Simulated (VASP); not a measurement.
Runs of VASP 6.6.1 on WS2. The structure is that of space group P-3m1 (No. 164), or close to it. The cells are those of the table. 

```tsv
cell	gap on the mesh (eV)	largest force (eV/Å)
a = 3.062, b = 3.062, c = 23.884 Å, angles 90.0, 90.0, 120.0°, 6 atoms	1.65	0.25
a = 3.143, b = 3.143, c = 21.729 Å, angles 90.0, 90.0, 120.0°, 6 atoms	0.46	2.99
a = 2.979, b = 2.979, c = 24.187 Å, angles 90.0, 90.0, 120.0°, 6 atoms	1.51	0.55
a = 3.060, b = 3.060, c = 22.925 Å, angles 90.0, 90.0, 120.0°, 6 atoms	(a)	1.76
```

Alike in all rows: task single point; level PBEsol; potentials or basis VASP PAW PBE potentials, release 64 (W_sv, S); no spin polarisation; k mesh 12 × 12 × 2; cutoff (eV) 520; smearing gaussian 0.05 eV.

**Question.** Estimate the missing entries.

**Answer.** (a) 1.57.

Caveats: there is no dipole correction, which matters where the two faces differ; the PAW data sets were made with another functional, which shifts forces and pressure a little; spin-orbit coupling is left out, which moves the levels of the heavy elements.

A k mesh can miss the band edges, and the runs leave out spin-orbit coupling on W.

Time and hardware: 4 timed runs behind this (PBEsol single point; inputs of 6 atoms) took 4.3 to 4.6 min of wall time each, on one MPI rank of AMD EPYC 9R14 (Zen 4). Launch command: `mpirun -np 1 vasp_std > vasp.out`. The hosts were shared with other jobs, which can slow a run.
